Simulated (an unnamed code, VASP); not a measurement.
**NbTe8Mo3 in VASP and in the unnamed code**

```
Nb Te Mo
1.0
     7.11119    0.00000    0.00000
    -3.55560    6.15847    0.00000
     0.00000    0.00000    7.97324
Nb Te Mo
1 8 3
Direct
  0.00000 0.00000 0.00000
  0.33333 0.66667 0.77175
  0.33751 0.16876 0.76660
  0.83124 0.66249 0.76660
  0.83124 0.16876 0.76660
  0.16876 0.83124 0.23340
  0.16876 0.33751 0.23340
  0.66249 0.83124 0.23340
  0.66667 0.33333 0.22825
  0.00000 0.50000 0.00000
  0.50000 0.50000 0.00000
  0.50000 0.00000 0.00000
```

Alike in both runs: functional PBE; k mesh 6 × 6 × 6; occupations gaussian, width 0.1 eV; no spin polarisation.

The unnamed code relaxed the structure, and its values are those at the end. VASP's run is a single point on that final structure, the one shown.

```csv
,VASP,unnamed code
version,VASP 6.6.1,unnamed code
potentials or method,"VASP PAW PBE potentials, release 64 (Nb_sv, Te, Mo_sv)","scalar-relativistic, plane waves, PAW"
plane-wave cutoff (eV),500,420
valence electrons in the cell,103,183
```

|  | VASP | unnamed code | unnamed code less VASP |
| --- | --- | --- | --- |
| gap on the k mesh at the Fermi level (eV) | none | none | - |
| pressure (GPa) | 0.0 | 0.0 | +0.02 |
| rms of the force components (eV/Å) | 0.005 | 0.001 | -0.0044 |

A gap of «none» marks a metal or a gap that the smearing closes. VASP's potentials hold 103 valence electrons a cell and the unnamed code's 183, so a difference there can come from the potentials and not from the codes.

Spin-orbit coupling is off throughout.

Cost of the runs:

|  | VASP | unnamed code |
| --- | --- | --- |
| wall time | not given | 13 min |
| run on | 1 core | 1 thread |
| processor | Intel Xeon Platinum 8259CL (Skylake/Cascade Lake) | Intel Xeon at 2.7 GHz |
| launch command | `mpirun -np 1 vasp_std > vasp.out` | `dft run input.yaml --threads 1 --pin off --max-ram 2560MiB --backend cpu --events-out ev --progress --plain --runs-dir out` |

Each run was timed once on a shared host, so it is rough. The unnamed code's time covers its whole relaxation, of 7 steps. The unnamed code was a development build.
